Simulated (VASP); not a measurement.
# InGa3P4 (I-42m) in VASP: single point with PBE

Aim: the single point of InGa3P4 with PBE.

All numbers are computed with VASP 6.6.1; they aren't measurements. Logs are shortened: lines on timing, memory, paths and dates and some standing lists are left out, and cuts for length are marked.

### Step 1. The cell of the first run

The structure is tetragonal, space group I-42m (No. 121). The conventional cell has a = 5.620 Å, b = 5.620 Å, c = 11.220 Å, α = 90.00°, β = 90.00°, γ = 90.00°. In (site symmetry -42m) has 4 P at 2.55 Å within 3.4 Å. Within 3.2 Å of Ga (site symmetry -4) lie 4 P at 2.40 Å. Ga (site symmetry -42m) has 4 P at 2.38 Å within 3.1 Å. P (site symmetry m) has 3 Ga at 2.38 to 2.40 Å and 1 In at 2.55 Å within 3.1 Å.

### Step 2. Single point, PBE

The input, INCAR:

```
PREC = Accurate ; ENCUT = 520
EDIFF = 1E-6 ; ISMEAR = 0
SIGMA = 0.02 ; LREAL = F
LASPH = T ; NELM = 100
ALGO = Normal ; ISIF = 2
LWAVE = F ; LCHARG = F
GGA = PE ; NBANDS = 46
```

The input, KPOINTS:

```
regular mesh
0
Gamma
  8 8 8
```

The input, POSCAR:

```
InGa3P4
1.0
   -2.8102220000      2.8102220000      5.6101079000
    2.8102220000     -2.8102220000      5.6101079000
    2.8102220000      2.8102220000     -5.6101079000
In Ga P
1 3 4
Direct
    0.5000000000      0.5000000000      0.0000000000
    0.7500000000      0.2500000000      0.5000000000
    0.0000000000      0.0000000000      0.0000000000
    0.2500000000      0.7500000000      0.5000000000
    0.1067300000      0.6329640000      0.0000000000
    0.3670360000      0.3670360000      0.4737660000
    0.6329640000      0.1067300000      0.0000000000
    0.8932700000      0.8932700000      0.5262340000
```

Potentials or basis: VASP PAW PBE potentials, release 64 (In_d, Ga_d, P).

Launch:

```bash
$ cat potpaw_PBE.64/In_d/POTCAR potpaw_PBE.64/Ga_d/POTCAR potpaw_PBE.64/P/POTCAR > POTCAR
$ mpirun -np 1 vasp_std > vasp.out
```

OUTCAR:

```text
PREC = Accurate
   ENCUT = 520
   EDIFF = 1E-6
   ISMEAR = 0
   LREAL = F
   LASPH = T
   NELM = 100
   ISIF = 2
   GGA = PE

 ion  position               nearest neighbor table
   1  0.500  0.500  0.000-   8 2.55   5 2.55   7 2.55   6 2.55
   2  0.750  0.250  0.500-   6 2.40   8 2.40   7 2.40   5 2.40
   3  0.000  0.000  0.000-   5 2.38   6 2.38   7 2.38   8 2.38
   4  0.250  0.750  0.500-   6 2.40   8 2.40   5 2.40   7 2.40
   5  0.107  0.633  0.000-   3 2.38   4 2.40   2 2.40   1 2.55
   6  0.367  0.367  0.474-   3 2.38   2 2.40   4 2.40   1 2.55
   7  0.633  0.107  0.000-   3 2.38   2 2.40   4 2.40   1 2.55
   8  0.893  0.893  0.526-   3 2.38   2 2.40   4 2.40   1 2.55

  LATTYP: Found a body centered tetragonal cell.
 ALAT       =     5.6204440000
 C/A-ratio  =     1.9963219632

  Lattice vectors:

 A1 = (  -2.8102220000,   2.8102220000,   5.6101079000)
 A2 = (   2.8102220000,  -2.8102220000,   5.6101079000)
 A3 = (   2.8102220000,   2.8102220000,  -5.6101079000)

Analysis of symmetry for initial positions (statically):
=====================================================================
 Subroutine PRICEL returns:
 Original cell was already a primitive cell.

 Routine SETGRP: Setting up the symmetry group for a
 body centered tetragonal supercell.

 Subroutine GETGRP returns: Found  8 space group operations
 (whereof  8 operations were pure point group operations)
 out of a pool of 16 trial point group operations.

The static configuration has the point symmetry D_2d.

Analysis of symmetry for dynamics (positions and initial velocities):
=====================================================================
 Subroutine PRICEL returns:
 Original cell was already a primitive cell.

 Routine SETGRP: Setting up the symmetry group for a
 body centered tetragonal supercell.

 Subroutine GETGRP returns: Found  8 space group operations
 (whereof  8 operations were pure point group operations)
 out of a pool of 16 trial point group operations.

The dynamic configuration has the point symmetry D_2d.

 Subroutine INISYM returns: Found  8 space group operations
 (whereof  8 operations are pure point group operations),
 and found     1 'primitive' translations

----------------------------------------------------------------------------------------

                                     Primitive cell

  volume of cell :     177.2199

  direct lattice vectors                    reciprocal lattice vectors
    -2.810222000  2.810222000  5.610107900     0.000000000  0.177921887  0.089124846
     2.810222000 -2.810222000  5.610107900     0.177921887  0.000000000  0.089124846
     2.810222000  2.810222000 -5.610107900     0.177921887  0.177921887  0.000000000

  length of vectors
     6.875173164  6.875173164  6.875173164     0.198996070  0.198996070  0.251619545

  position of ions in fractional coordinates (direct lattice)
     0.500000000  0.500000000  0.000000000
     0.750000000  0.250000000  0.500000000
     0.000000000  0.000000000  0.000000000
     0.250000000  0.750000000  0.500000000
     0.106730000  0.632964000  0.000000000
     0.367036000  0.367036000  0.473766000
     0.632964000  0.106730000  0.000000000
     0.893270000  0.893270000  0.526234000

  ion indices of the primitive-cell ions
   primitive index   ion index
                 1           1
                 2           2
                 3           3
                 4           4
                 5           5
                 6           6
                 7           7
                 8           8

----------------------------------------------------------------------------------------

 KPOINTS: regular mesh

Automatic generation of k-mesh.
 Grid dimensions read from file:
 generate k-points for:    8    8    8

 Generating k-lattice:

  Cartesian coordinates                     Fractional coordinates (reciprocal lattice)
     0.000000000  0.022240236  0.011140606     0.125000000 -0.000000000  0.000000000
     0.022240236  0.000000000  0.011140606    -0.000000000  0.125000000  0.000000000
     0.022240236  0.022240236  0.000000000     0.000000000  0.000000000  0.125000000

  Length of vectors
     0.024874509  0.024874509  0.031452443

  Shift w.r.t. Gamma in fractional coordinates (k-lattice)
     0.000000000  0.000000000  0.000000000

 Subroutine IBZKPT returns following result:
 ===========================================

 Found     59 irreducible k-points:

 Following reciprocal coordinates:
            Coordinates               Weight
  0.000000  0.000000  0.000000      1.000000
  0.125000 -0.000000  0.000000      8.000000
  0.250000 -0.000000  0.000000      8.000000
  0.375000  0.000000  0.000000      8.000000
  0.500000 -0.000000  0.000000      4.000000
  0.125000  0.125000  0.000000      8.000000
[... 16 lines left out ...]
  0.250000  0.125000  0.125000     16.000000
  0.375000  0.125000  0.125000      8.000000
 [... further k-points ...]
   k-points           NKPTS =     59   k-points in BZ     NKDIM =     59   number of bands    NBANDS=     46
   number of dos      NEDOS =    301   number of ions     NIONS =      8
   total plane-waves  NPLWV = 157464
   dimension x,y,z NGX =    54 NGY =   54 NGZ =   54
   dimension x,y,z NGXF=   108 NGYF=  108 NGZF=  108
   ions per type =               1   3   4
   NGX,Y,Z   is equivalent  to a cutoff of  13.06, 13.06, 13.06 a.u.
   NGXF,Y,Z  is equivalent  to a cutoff of  26.12, 26.12, 26.12 a.u.
 SYSTEM =  unknown system
   PREC   = accura    normal or accurate (medium, high low for compatibility)
   ISTART =      0    job   : 0-new  1-cont  2-samecut
   ICHARG =      2    charge: 1-file 2-atom 10-const
   ISPIN  =      1    spin polarized calculation?
   LNONCOLLINEAR =      F non collinear calculations
   LSORBIT =      F    spin-orbit coupling
   LASPH  =      T    aspherical Exc in radial PAW
   ENCUT  =  520.0 eV  38.22 Ry    6.18 a.u.  12.78 12.78 12.78*2*pi/ulx,y,z
   NELM   =    100;   NELMIN=  2; NELMDL= -5     # of ELM steps
   EDIFF  = 0.1E-05   stopping-criterion for ELM
   LREAL  =      F    real-space projection
   EDIFFG = 0.1E-04   stopping-criterion for IOM
   NSW    =      0    number of steps for IOM
   IBRION =     -1    ionic relax: 0-MD 1-quasi-New 2-CG
   NFREE  =      0    steps in history (QN), initial steepest desc. (CG)
   ISIF   =      2    stress and relaxation
   ISYM   =      2    0-nonsym 1-usesym 2-fastsym
   POTIM  = 0.5000    time-step for ionic-motion
   TEBEG  =    0.0;   TEEND  =   0.0 temperature during run
   PSTRESS=    0.0 pullay stress
   NELECT =      72.0000    total number of electrons
   NUPDOWN=      -1.0000    fix difference up-down
   EMIN   =  10.00;   EMAX   =-10.00  energy-range for DOS
   EFERMI =   0.00;   METHOD = LEGACY
   ISMEAR =     0;   SIGMA  =   0.02  broadening in eV -4-tet -1-fermi 0-gaus
   EFERMI_NEDOS =   21; number of points for ismear=-14 and -15
   IALGO  =     38    algorithm
   IMIX   =      4    mixing-type and parameters
     AMIX     =   0.40;   BMIX     =  1.00
     AMIX_MAG =   1.60;   BMIX_MAG =  1.00
  volume/ion in A,a.u.               =      22.15       149.49
  Fermi-wavevector in a.u.,A,eV,Ry     =   1.212499  2.291292 20.002668  1.470155
  Thomas-Fermi vector in A             =   2.347981
   LORBIT       =      0    0 simple, 1 ext, 2 COOP (PROOUT), +10 PAW based schemes
   GGA     = PE    functional components
   LHFCALC =     F    Hartree Fock is set to
   AEXX    =    0.0000 exact exchange contribution
   IVDW    =     0    specifies the selected vdW correction
   LEPSILON=     F    determine dielectric tensor
   LRPA    =     F    only Hartree local field effects (RPA)
 non-spin polarized calculation
 Gauss-broadening in eV      SIGMA  =   0.02
  energy-cutoff  :      520.00
  volume of cell :      177.22
 maximum number of plane-waves:      4805
 NGX is ok and might be reduce to    54

 number of electron      72.0000011 magnetization

 Free energy of the ion-electron system (eV)
  ---------------------------------------------------
  ext. energy  EPLUGINS =         0.00000000
  ---------------------------------------------------
  free energy    TOTEN  =       -35.68533900 eV

  energy without entropy =      -35.68533900  energy(sigma->0) =      -35.68533900

 E-fermi :   4.5887     XC(G=0):  -9.5430

 val. band max:        4.4969181176   @ k =   0.0000   0.0000   0.0000
 cond. band min:       5.6499708055   @ k =   0.0000   0.0000   0.0000
 fundamental gap:      1.1530526879
 Fermi energy:         4.5886650444

 k-point     1 :       0.0000    0.0000    0.0000
  band No.  band energies     occupation
      1     -10.1040      2.00000
      2     -10.0870      2.00000
      3     -10.0870      2.00000
      4     -10.0206      2.00000
      5     -10.0206      2.00000
      6      -9.9859      2.00000
[... 38 lines left out ...]
     45       9.1074      0.00000
     46       9.1074      0.00000

 k-point     2 :       0.1250   -0.0000    0.0000
  band No.  band energies     occupation
      1     -10.1016      2.00000
      2     -10.0868      2.00000
      3     -10.0855      2.00000
      4     -10.0238      2.00000
      5     -10.0198      2.00000
      6      -9.9886      2.00000
[... 38 lines left out ...]
     45       9.0677      0.00000
     46       9.4973      0.00000

 k-point     3 :       0.2500   -0.0000    0.0000
  band No.  band energies     occupation
      1     -10.0953      2.00000
      2     -10.0861      2.00000
      3     -10.0807      2.00000
      4     -10.0328      2.00000
      5     -10.0179      2.00000
      6      -9.9954      2.00000
[... 38 lines left out ...]
     45       9.5093      0.00000
     46       9.7359      0.00000

 k-point     4 :       0.3750    0.0000    0.0000
  band No.  band energies     occupation
      1     -10.0885      2.00000
      2     -10.0847      2.00000
      3     -10.0723      2.00000
      4     -10.0455      2.00000
      5     -10.0155      2.00000
      6     -10.0039      2.00000
[... 920 lines left out ...]
     45       9.4487      0.00000
     46       9.8629      0.00000

 k-point    23 :       0.2500    0.1250    0.1250
  band No.  band energies     occupation
      1     -10.0860      2.00000
      2     -10.0833      2.00000
      3     -10.0688      2.00000
      4     -10.0507      2.00000
      5     -10.0154      2.00000
      6     -10.0093      2.00000
[... 38 lines left out ...]
     45       9.6872      0.00000
     46      10.3255      0.00000

 k-point    24 :       0.3750    0.1250    0.1250
  band No.  band energies     occupation
      1     -10.0846      2.00000
      2     -10.0816      2.00000
      3     -10.0628      2.00000
      4     -10.0586      2.00000
      5     -10.0138      2.00000
      6     -10.0132      2.00000
[... 38 lines left out ...]
     45       9.9543      0.00000
     46      10.1315      0.00000

 [... further k-points ...]
[... 5 lines left out ...]
  --------------------------------------------------------------------------------------
  -------------------------------------------------------------------------------------
  Total       -0.0251921     -0.0251921     -0.0315999      0.0000000      0.0000000      0.0000000
  in kB       -0.2277519     -0.2277519     -0.2856827      0.0000000      0.0000000      0.0000000
  external PRESSURE =      -0.2470622 kB  Pullay stress =       0.0000000 kB

 VOLUME and BASIS-vectors are now :
 -----------------------------------------------------------------------------
  energy-cutoff  :      520.00
  volume of cell :      177.22
      direct lattice vectors                 reciprocal lattice vectors
    -2.810222000  2.810222000  5.610107900     0.000000000  0.177921887  0.089124846
     2.810222000 -2.810222000  5.610107900     0.177921887  0.000000000  0.089124846
     2.810222000  2.810222000 -5.610107900     0.177921887  0.177921887  0.000000000

 POSITION                                       TOTAL-FORCE (eV/Angst)
 -----------------------------------------------------------------------------------
      0.00000      0.00000      5.61011        -0.000000     -0.000000      0.000000
     -0.00000      2.81022      2.80505        -0.000000     -0.000000      0.000000
      0.00000      0.00000      0.00000        -0.000000     -0.000000      0.000000
      2.81022     -0.00000      2.80505        -0.000000     -0.000000      0.000000
      1.47883     -1.47883      4.14976        -0.005388      0.005388      0.009317
      1.33139      1.33139      1.46034         0.005388      0.005388     -0.009317
     -1.47883      1.47883      4.14976         0.005388     -0.005388      0.009317
      1.47883      1.47883      7.07045        -0.005388     -0.005388     -0.009317
 -----------------------------------------------------------------------------------
    total drift:                                0.000008      0.000008      0.000003

  FREE ENERGIE OF THE ION-ELECTRON SYSTEM (eV)
  ---------------------------------------------------
  free  energy   TOTEN  =       -35.6853390009 eV

  energy  without entropy=      -35.6853390009  energy(sigma->0) =      -35.68533900
```

Wall time 17 min (1 thread of Intel Xeon 8481C, shared host); peak memory 0.65 GiB.

What came out:

- Free energy: -35.6853 eV
- Pressure: 0.0 GPa
- Largest force: 0.012 eV/Å
- Band gap on the k mesh: 1.15 eV

Forces in eV/Å, atoms in the order of the input:
```
In   0.000  0.000  0.000
Ga   0.000  0.000  0.000
Ga   0.000  0.000  0.000
Ga   0.000  0.000  0.000
P   -0.005  0.005  0.009
P    0.005  0.005 -0.009
P    0.005 -0.005  0.009
P   -0.005 -0.005 -0.009
```

Caveat: spin-orbit coupling is left out, which moves the levels of the heavy elements.
